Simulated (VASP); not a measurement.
Set up this calculation in VASP 6.6.1, as the native input.

| Item | Value |
| --- | --- |
| Task | G0W0 quasiparticle levels |
| Functional | PBE |
| Potentials or basis | VASP PAW PBE potentials, release 64 (Be_GW, S_GW) |
| Cutoff | 500 eV |
| k mesh | 6 × 6 × 6 |
| Occupations | gaussian, width 0.01 eV |
| Spin | no spin polarisation |
| Dipole correction | no |
| GW scheme | G0W0 |
| GW iterations | 1 |
| Cutoff of the response function | 100 |
| Frequency points | 48 |
| Empty bands | 65 |
| Further INCAR settings | ALGO = EVGW0; EDIFF = 1e-08; NBANDS = 69 |

BeS:

```xyz
2
Lattice="0.0000 2.3173 2.3173 2.3173 0.0000 2.3173 2.3173 2.3173 0.0000" Properties=species:S:1:pos:R:3 pbc="T T T"
Be    0.0000    0.0000    0.0000
S     2.3173    2.3173    2.3173
```

The input as run:

POSCAR

```
BeS
1.0
    0.0000000000      2.3172972170      2.3172972170
    2.3172972170      0.0000000000      2.3172972170
    2.3172972170      2.3172972170      0.0000000000
Be S
1 1
Direct
    0.0000000000      0.0000000000      0.0000000000
    0.5000000000      0.5000000000      0.5000000000
```

INCAR.step1

```
PREC = Accurate ; ENCUT = 500
EDIFF = 1E-8 ; ISMEAR = 0
SIGMA = 0.01 ; LREAL = False
LASPH = True ; NELM = 60
ALGO = Normal ; LWAVE = True
LCHARG = False ; GGA = PE
```

INCAR.step2

```
PREC = Accurate ; ENCUT = 500
EDIFF = 1E-8 ; ISMEAR = 0
SIGMA = 0.01 ; LREAL = False
LASPH = True ; NELM = 1
ALGO = Exact ; LWAVE = True
LCHARG = False ; GGA = PE
NBANDS = 69 ; LOPTICS = True
ISTART = 1
```

INCAR.step3

```
PREC = Accurate ; ENCUT = 500
EDIFF = 1E-8 ; ISMEAR = 0
SIGMA = 0.01 ; LREAL = False
LASPH = True ; ALGO = EVGW0
LWAVE = False ; LCHARG = False
GGA = PE ; NELMGW = 1
NBANDS = 69 ; ENCUTGW = 100.0
NOMEGA = 48 ; PRECFOCK = Fast
ISTART = 1 ; NBANDSGW = 12
```

KPOINTS

```
regular mesh
0
Gamma
  6 6 6
```

Potentials or basis: VASP PAW PBE potentials, release 64 (Be_GW, S_GW).

The run is started by

```sh
$ cat potpaw_PBE.64/Be_GW/POTCAR potpaw_PBE.64/S_GW/POTCAR > POTCAR
$ cp INCAR.step1 INCAR
$ mpirun -np 1 vasp_std > vasp.out
$ cp INCAR.step2 INCAR
$ mpirun -np 1 vasp_std > vasp.out
$ cp INCAR.step3 INCAR
$ mpirun -np 1 vasp_std > vasp.out
```

Results of the run:

| Property | Result |
| --- | --- |
| Quasiparticle gap | 1.64 eV |
| Least direct quasiparticle gap | 5.01 eV |
| Band gap of the starting levels on the mesh | 0.97 eV |
| Least direct gap of the starting levels on the mesh | 4.14 eV |

Caveat: the k points lie up to 0.39 Å⁻¹ apart; bands, screening cutoff and mesh are small and nothing is extrapolated, so the quasiparticle values aren't converged.

Wall time 94 s on 1 thread of Intel(R) Xeon(R) 6975P-C (Granite Rapids), on a shared host, peak memory 0.36 GiB.
